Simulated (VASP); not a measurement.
## PbCF2: relaxation of the atoms with PBE+D3(BJ)

The system is PbCF2, a slab with vacuum.

```
C Pb F
1.0
     3.89325    0.00000    0.00000
    -1.94663    3.44047    0.00000
     0.00000    0.00000   32.00000
C Pb F
1 1 2
Direct
  0.33333 0.66667 0.50996
  0.66667 0.33333 0.48913
  0.33333 0.66667 0.55326
  0.66667 0.33333 0.42578
```

This cell differs from its parent crystal: strain along x -0.020.

```yaml
Program: VASP 6.6.1
Task: relaxation of the atoms
Functional: PBE
Dispersion: D3(BJ)
Potentials_or_basis: VASP PAW PBE potentials, release 64 (C, Pb_d, F)
Cutoff: 520 eV
k_mesh: 12 × 12 × 1
Occupations: gaussian, width 0.1 eV
Spin: no spin polarisation
Dipole_correction: yes
Further_INCAR_settings: ALGO = Normal; EDIFF = 1e-07; IBRION = 2; EDIFFG = -0.01; NSW = 60
```

* Energy gained by relaxing: 1.1 meV/atom
* Ionic steps: 13
* Largest force after relaxing: 0.004 eV/Å
* Band gap on the k mesh: 0.09 eV (least direct gap 0.11 eV)
* Dispersion energy per atom: -0.078 eV

Forces in eV/Å, atoms in the order of the input:
```
C    0.000 -0.004 -0.002
Pb   0.000  0.003 -0.001
F    0.000  0.002  0.001
F    0.000 -0.002  0.002
```

The path:
| step | energy change (eV) | largest force (eV/Å) | pressure (GPa) |
| --- | --- | --- | --- |
| 1 | 0.0000 | 0.4323 | 0.16 |
| 2 | 0.0031 | 0.5819 | -0.07 |
| 3 | -0.0035 | 0.0931 | 0.06 |
| 4 | -0.0040 | 0.0561 | 0.05 |
| 5 | -0.0040 | 0.0642 | 0.05 |
| 6 | -0.0042 | 0.0380 | 0.06 |
| 7 | -0.0042 | 0.0288 | 0.06 |
| 8 | -0.0042 | 0.0221 | 0.05 |
| 9 | -0.0043 | 0.0155 | 0.04 |
| 10 | -0.0043 | 0.0214 | 0.05 |
| 11 | -0.0043 | 0.0159 | 0.05 |
| 12 | -0.0043 | 0.0117 | 0.05 |
| 13 | -0.0044 | 0.0041 | 0.05 |

Final structure:
```xyz
4
Lattice="3.8933 0.0000 0.0000 -1.9466 3.4405 0.0000 0.0000 0.0000 32.0000" Properties=species:S:1:pos:R:3 pbc="T T T"
C     0.0000    2.2983   16.3160
Pb    1.9466    1.1333   15.6500
F     0.0000    2.3048   17.7158
F     1.9466    1.1445   13.6183
```

Levels at points of the mesh, in eV from the valence-band top:
```csv
k point,band 12,band 13,band 14,band 15,band 16,band 17,band 18,band 19,band 20
"(0.00, 0.00, 0.00)",-3.58,-2.15,-2.14,-0.47,-0.02,0.09,2.19,5.13,5.65
"(0.50, 0.00, 0.00)",-5.39,-2.76,-2.34,-2.32,-1.00,1.65,4.34,5.23,6.61
"(0.00, 0.50, 0.00)",-5.40,-2.77,-2.33,-2.30,-0.90,1.87,4.27,5.20,6.50
```

Wall time 6.5 min on 1 × NVIDIA H100 80GB with 1 thread of AMD EPYC 7R13 Processor (Zen 3), with other jobs on the host, peak memory 1.7 GiB.

Caveat: the cell differs from its parent crystal (strain along x -0.020); spin-orbit coupling is left out, which moves the levels of the heavy elements.
